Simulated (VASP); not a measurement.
Write the native input for VASP 6.6.1 that does the following.

* Task: single point
* Functional: PBE
* Potentials or basis: VASP PAW PBE potentials, release 64 (Cs_sv, Nd, Br)
* Cutoff: 600 eV
* k mesh: 4 × 4 × 4
* Occupations: gaussian, width 0.1 eV
* Spin: no spin polarisation
* Dipole correction: no
* Further INCAR settings: ALGO = Normal; EDIFF = 1e-06; NBANDS = 34

The structure of CsNdBr4 lies in POSCAR:

```
CsNdBr4
1.0
    0.0000000000      5.7610097700      5.7610097700
    5.7610097700      0.0000000000      5.7610097700
    5.7610097700      5.7610097700      0.0000000000
Cs Nd Br
1 1 4
Direct
    0.5000000000      0.5000000000      0.5000000000
    0.2500000000      0.2500000000      0.2500000000
    0.6610905700      0.6610905700      0.6610905700
    0.6610905700      0.6610905700      0.0167282900
    0.6610905700      0.0167282900      0.6610905700
    0.0167282900      0.6610905700      0.6610905700
```

The cell was built from a structure type or drawn by symmetry, and may not be a known phase.

The input as run:

INCAR

```
  PREC = Accurate
  ENCUT = 600
  EDIFF = 1E-6
  ISMEAR = 0
  SIGMA = 0.1
  LREAL = F
  LASPH = T
  NELM = 200
  ALGO = Normal
  ISIF = 2
  LWAVE = F
  LCHARG = T
  GGA = PE
  LELF = T
  LVHAR = T
  NBANDS = 34
  GGA_COMPAT = F
  LMAXMIX = 6
```

KPOINTS

```
Automatic mesh
0
Gamma
  4 4 4
```

Potentials or basis: VASP PAW PBE potentials, release 64 (Cs_sv, Nd, Br).

Command:

```console
$ cat potpaw_PBE.64/Cs_sv/POTCAR potpaw_PBE.64/Nd/POTCAR potpaw_PBE.64/Br/POTCAR > POTCAR
$ mpirun -np 1 vasp_std > vasp.out
```

Results of the run:

- Pressure: 1.7 GPa
- Largest force: 2.546 eV/Å
- Band gap on the k mesh: zero (an odd number of electrons rules out a gap without spin polarisation)

Caveat: spin-orbit coupling is left out, which moves the levels of the heavy elements; an odd number of electrons without spin polarisation forces a metal; a magnetic or distorted state may lie lower; the run has no spin polarisation; semilocal functionals describe open f shells poorly, which spoils levels, moments and volumes.

Run time: 20 min on 1 thread of Intel Xeon 8259CL (shared host), peak memory 0.81 GiB.
